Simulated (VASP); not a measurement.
Set up this calculation in VASP 6.6.1, as the native input.

| Property | Result |
| --- | --- |
| Task | single point |
| Functional | PBEsol |
| Potentials or basis | VASP PAW PBE potentials, release 64 (Ba_sv, Te) |
| Cutoff | 520 eV |
| k mesh | 8 × 8 × 8 |
| Occupations | gaussian, width 0.05 eV |
| Spin | no spin polarisation |
| Dipole correction | no |
| Further INCAR settings | ALGO = Normal; EDIFF = 1e-06; NBANDS = 15 |

The structure of BaTe lies in POSCAR:

```
BaTe
1.0
    0.0000000000      3.4708873448      3.4708873448
    3.4708873448      0.0000000000      3.4708873448
    3.4708873448      3.4708873448      0.0000000000
Ba Te
1 1
Direct
    0.5000000000      0.5000000000      0.5000000000
    0.0000000000      0.0000000000      0.0000000000
```

One way to write it, as run:

INCAR

```
ALGO = Normal ; EDIFF = 1E-6
ENCUT = 520 ; GGA = PS
ISIF = 2 ; ISMEAR = 0
LASPH = T ; LCHARG = T
LELF = T ; LREAL = F
LVHAR = T ; LWAVE = F
NBANDS = 15 ; NELM = 60
PREC = Accurate ; SIGMA = 0.05
```

KPOINTS

```
k-points
0
Gamma
  8 8 8
```

Potentials or basis: VASP PAW PBE potentials, release 64 (Ba_sv, Te).

Run with:

```sh
$ cat potpaw_PBE.64/Ba_sv/POTCAR potpaw_PBE.64/Te/POTCAR > POTCAR
$ mpirun -np 1 vasp_std > vasp.out
```

It gave:

* Pressure: 0.4 GPa
* Band gap on the k mesh: 1.37 eV (least direct gap 1.76 eV)

Caveat: the PAW data sets were made with another functional, which shifts forces and pressure a little; spin-orbit coupling is left out, which moves the levels of the heavy elements.

It took 70 s on 1 thread of Oxide Virtual Turin-like Processor, on a shared host, peak memory 0.21 GiB.
